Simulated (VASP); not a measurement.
Crystal: SiSbSe.

```
Si Sb Se
1.0
     3.81682    0.00000    0.00000
    -1.90841    3.30546    0.00000
     0.00000    0.00000    5.21821
Si Sb Se
1 1 1
Direct
  0.33333 0.66667 0.99249
  0.00000 0.00000 0.25261
  0.66667 0.33333 0.75490
```

The cell was generated, and may not be a known phase.

* Program: VASP 6.6.1
* Task: relaxation of cell and atoms
* Functional: PBE
* Potentials or basis: VASP PAW PBE potentials, release 64 (Si, Sb, Se)
* Cutoff: 500 eV
* k mesh: 6 × 6 × 4
* Occupations: gaussian, width 0.2 eV
* Spin: no spin polarisation

At the start: pressure 8.1 GPa; volume 21.94 Å³/atom.

Problem. How do energy, volume and symmetry change on relaxing?

Solution. Over 9 steps the energy falls by 163.4 meV/atom and the volume is 22.70 Å³/atom (+3.4 %); space group P3m1 (No. 156, to 0.1 Å) before and after.

Step by step:
| step | energy change (eV) | largest force (eV/Å) | pressure (GPa) | volume (Å³) |
| --- | --- | --- | --- | --- |
| 1 | 0.0000 | 1.8990 | 8.11 | 65.83 |
| 2 | -0.2514 | 0.5706 | -4.58 | 76.99 |
| 3 | -0.2909 | 0.8766 | -1.98 | 73.67 |
| 4 | -0.3788 | 0.6330 | -1.70 | 72.15 |
| 5 | -0.4704 | 0.5104 | -0.29 | 68.29 |
| 6 | -0.4733 | 0.4216 | -0.67 | 68.96 |
| 7 | -0.4883 | 0.1619 | 0.45 | 67.47 |
| 8 | -0.4885 | 0.1225 | 0.62 | 67.26 |
| 9 | -0.4901 | 0.0702 | -0.35 | 68.09 |

Final structure:
```cif
data_structure
_symmetry_space_group_name_H-M 'P 1'
_symmetry_Int_Tables_number 1
_cell_length_a 3.8090
_cell_length_b 3.8090
_cell_length_c 5.4193
_cell_angle_alpha 90.000
_cell_angle_beta 90.000
_cell_angle_gamma 120.000
_cell_volume 68.09
loop_
_atom_site_label
_atom_site_type_symbol
_atom_site_fract_x
_atom_site_fract_y
_atom_site_fract_z
_atom_site_occupancy
Si1 Si 0.33333 0.66667 0.99357 1
Sb1 Sb 0.00000 0.00000 0.29411 1
Se1 Se 0.66667 0.33333 0.71232 1
```

Caveat: an odd number of electrons without spin polarisation forces a metal; a magnetic or distorted state may lie lower; the relaxation stopped at a loose force limit of 0.08 eV/Å, so its end isn't a converged minimum.

Cost: the PBE cell relaxation behind this (3 atoms in its input) took 2.1 min of wall time on one MPI rank of Intel Xeon 8481C. The command was `mpirun -np 1 vasp_std > vasp.out`. The host was shared, so the time is rough.
